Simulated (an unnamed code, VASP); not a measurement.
## In: VASP beside the unnamed code

File INCAR:

```
SYSTEM = In
PREC = Accurate ; ENCUT = 520
EDIFF = 1E-7 ; ISMEAR = 0
SIGMA = 0.1 ; LREAL = .False.
LASPH = .True. ; NELM = 80
ALGO = Fast ; ISIF = 2
LWAVE = .False. ; LCHARG = .False.
GGA = PE ; NBANDS = 48
```

KPOINTS

```
Automatic mesh
0
Gamma
  6 6 1
  0 0 0
```

The input POSCAR:

```
In
1.0
    3.3897101412      0.0000000000      0.0000000000
   -1.6815564372      2.9502158446      0.0000000000
   -0.0729536686     -0.0723764630     16.4470065358
In
6
Direct
    0.7386327363      0.2522571870      0.3333681030
    0.4263124250      0.5866057529      0.8345448845
    0.3969922853      0.5740948719      0.1652478640
    0.7592277659      0.2614244597      0.6666528315
    0.0915839615      0.9016905542      0.9999166055
    0.4205841594      0.5905938409      0.5002697115
```

Input for the unnamed code:

```yaml
crystal:
  lattice:
    - [3.3897101412, 0.0, 0.0]
    - [-1.6815564372, 2.9502158446, 0.0]
    - [-0.0729536686, -0.072376463, 16.4470065358]
  atoms:
    - { symbol: In, position: [0.7386327363, 0.252257187, 0.333368103] }
    - { symbol: In, position: [0.426312425, 0.5866057529, 0.8345448845] }
    - { symbol: In, position: [0.3969922853, 0.5740948719, 0.165247864] }
    - { symbol: In, position: [0.7592277659, 0.2614244597, 0.6666528315] }
    - { symbol: In, position: [0.0915839615, 0.9016905542, 0.9999166055] }
    - { symbol: In, position: [0.4205841594, 0.5905938409, 0.5002697115] }
basis:
  ecutwfc: 420
kpoints:
  mp_grid: { grid: [6, 6, 1] }
hamiltonian:
  xc: pbe
scf:
  occupations: { method: gaussian, width: 0.1 }
  lower_state_search: "off"
output:
  forces: true
  stress: true
  eigenvalues: true
```

Change from the starting cell: the structure that the rattled cell fell into.

Alike in both runs: task single point; functional PBE; k mesh 6 × 6 × 1; occupations gaussian, width 0.1 eV; no spin polarisation.

```csv
,VASP,unnamed code
version,VASP 6.6.1,unnamed code
potentials or method,"VASP PAW PBE potentials, release 64 (In_d)","scalar-relativistic, plane waves, PAW"
plane-wave cutoff (eV),520,420
valence electrons in the cell,78,78
```

|  | VASP | unnamed code | unnamed code less VASP |
| --- | --- | --- | --- |
| gap on the k mesh at the Fermi level (eV) | none | none | - |
| pressure (GPa) | 0.2 | 0.2 | +0.05 |
| traceless stress, the component that is largest in VASP (GPa) | -2.53 | -2.53 | +0.001 |
| rms of the force components (eV/Å) | 0.075 | 0.075 | +0.0003 |

Atom by atom the forces differ by 0.000 eV/Å (rms over components). A gap of «none» marks a metal or a gap that the smearing closes.

The k mesh is coarse, so the values compare programs but aren't converged.

Time and hardware:

|  | VASP | unnamed code |
| --- | --- | --- |
| wall time | not given | 5.5 s |
| run on | 1 core | 1 thread |
| processor | Intel Xeon 6975P-C (Granite Rapids) | Intel Xeon 6975P-C (Granite Rapids) |
| launch command | `mpirun -np 1 vasp_std > vasp.out` | `dft run input.yaml --threads 1 --pin off --max-ram 3072MiB --backend cpu --events-out ev --progress --plain --runs-dir out` |

Each time is that of a single run on a host shared with other jobs, which can slow it. A run may also have computed things that aren't shown. The unnamed code was a development build.
